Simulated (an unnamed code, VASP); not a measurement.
**MoS2: VASP beside the unnamed code**

Contents of INCAR:

```
SYSTEM = MoS2
  PREC = Accurate
  ENCUT = 400
  EDIFF = 1E-6
  ISMEAR = 0
  SIGMA = 0.04
  LREAL = .False.
  LASPH = .True.
  NELM = 120
  ALGO = Normal
  ISIF = 2
  LWAVE = .False.
  LCHARG = .False.
  LDIPOL = .True.
  IDIPOL = 3
  DIPOL = 0.5 0.5 0.627
  GGA = PS
  IVDW = 12
  NBANDS = 20
  GGA_COMPAT = .False.
  NELMDL = -8
```

File KPOINTS:

```
regular mesh
0
Gamma
  12 12 1
  0 0 0
```

File POSCAR:

```
MoS2
1.0
    3.1167713239      0.0000000000      0.0000000000
   -1.5583856620      2.6992031443      0.0000000000
    0.0000000000      0.0000000000     25.0818443209
S Mo
2 1
Direct
    0.3333333333      0.6666666667      0.5630553133
    0.3333333333      0.6666666667      0.6901930244
    0.6666666667      0.3333333333      0.6278867170
```

Input for the unnamed code:

```yaml
crystal:
  lattice:
    - [3.1167713239, 0.0, 0.0]
    - [-1.558385662, 2.6992031443, 0.0]
    - [0.0, 0.0, 25.0818443209]
  atoms:
    - { symbol: S, position: [0.3333333333, 0.6666666667, 0.5630553133] }
    - { symbol: Mo, position: [0.6666666667, 0.3333333333, 0.627886717] }
    - { symbol: S, position: [0.3333333333, 0.6666666667, 0.6901930244] }
basis:
  ecutwfc: 420
kpoints:
  mp_grid: { grid: [12, 12, 1] }
hamiltonian:
  xc: pbesol
  dispersion: d3bj
scf:
  occupations: { method: gaussian, width: 0.04 }
  n_extra_bands: 7
  max_iter: 160
output:
  forces: true
  eigenvalues: true
  write_density: true
  write_potential: true
  elf: true
  volumetric_format: npy
efield:
  axis: 3
  dipole_correction: true
```

Alike in both runs: task single point; functional PBEsol; dispersion D3(BJ); k mesh 12 × 12 × 1; occupations gaussian, width 0.04 eV; no spin polarisation.

|  | VASP | unnamed code |
| --- | --- | --- |
| version | VASP 6.6.1 | unnamed code |
| potentials or method | VASP PAW PBE potentials, release 64 (S, Mo_sv), cutoff 400 eV | scalar-relativistic, plane waves, PAW |
| valence electrons in the cell | 26 | 26 |

|  | VASP | unnamed code | unnamed code less VASP |
| --- | --- | --- | --- |
| gap on the k mesh at the Fermi level (eV) | 1.79 | 1.79 | -0.003 |
| least direct gap on the mesh (eV) | 1.95 | 1.95 | -0.005 |
| rms of the force components (eV/Å) | 0.465 | 0.467 | +0.0014 |

VASP's potentials were made for PBE, not for PBEsol.

Cost of the runs:

|  | VASP | unnamed code |
| --- | --- | --- |
| wall time | not given | 4.7 s |
| run on | 1 core | 2 threads |
| processor | AMD EPYC 7R13 | Intel Xeon Platinum 8488C (Sapphire Rapids) |
| launch command | `mpirun -np 1 vasp_std > vasp.out` | `dft run input.yaml --threads 2 --pin off --max-ram 5120MiB --backend cpu --events-out ev --progress --plain --runs-dir out` |

Each run was timed once on a shared host, so it is rough. A time includes anything else that the run computed. The unnamed code was a development build.
